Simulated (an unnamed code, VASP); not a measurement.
One calculation of Cl, two programs

```
Cl
1.0
     8.14325    0.00000    0.00000
     0.00000    8.14325    0.00000
     0.00000    0.00000    8.14325
Cl
16
Direct
  0.64084 0.24518 0.63332
  0.62649 0.02047 0.52915
  0.75446 0.62958 0.70189
  0.64539 0.64362 0.47821
  0.98530 0.98115 0.18122
  0.99437 0.99735 0.93040
  0.15985 0.63520 0.55293
  0.23687 0.64394 0.30953
  0.26456 0.65469 0.95536
  0.41312 0.84000 0.88224
  0.46511 0.15242 0.22739
  0.35714 0.24906 0.02530
  0.11754 0.27430 0.56545
  0.08850 0.01914 0.56823
  0.79422 0.37496 0.13945
  0.93103 0.53560 0.00925
```

Alike in both runs: functional PBE; k mesh 1 × 1 × 1; occupations fermi-dirac, width 0.05 eV; no spin polarisation.

The unnamed code relaxed the structure, and its values are those at the end. VASP's run is a single point on that final structure, the one shown.

|  | VASP | unnamed code |
| --- | --- | --- |
| version | VASP 6.6.1 | unnamed code |
| potentials or method | VASP PAW PBE potentials, release 64 (Cl) | scalar-relativistic, plane waves, PAW |
| plane-wave cutoff (eV) | 520 | 420 |
| valence electrons in the cell | 112 | 112 |

|  | VASP | unnamed code | unnamed code less VASP |
| --- | --- | --- | --- |
| rms of the force components (eV/Å) | 0.153 | 0.079 | -0.0743 |

The functional is the same, so the differences come from potentials, cutoffs and numerics.

Time and hardware:

- unnamed code: 16 s of wall time on 1 thread of an AMD EPYC 9R45 (Zen 5), started by `dft run input.yaml --threads 1 --pin off --max-ram 3072MiB --backend cpu --events-out ev --progress --plain --runs-dir out`.

Each time is that of a single run on a shared host, so it is rough. The unnamed code's time covers its whole relaxation, of 13 steps. The unnamed code was a development build.
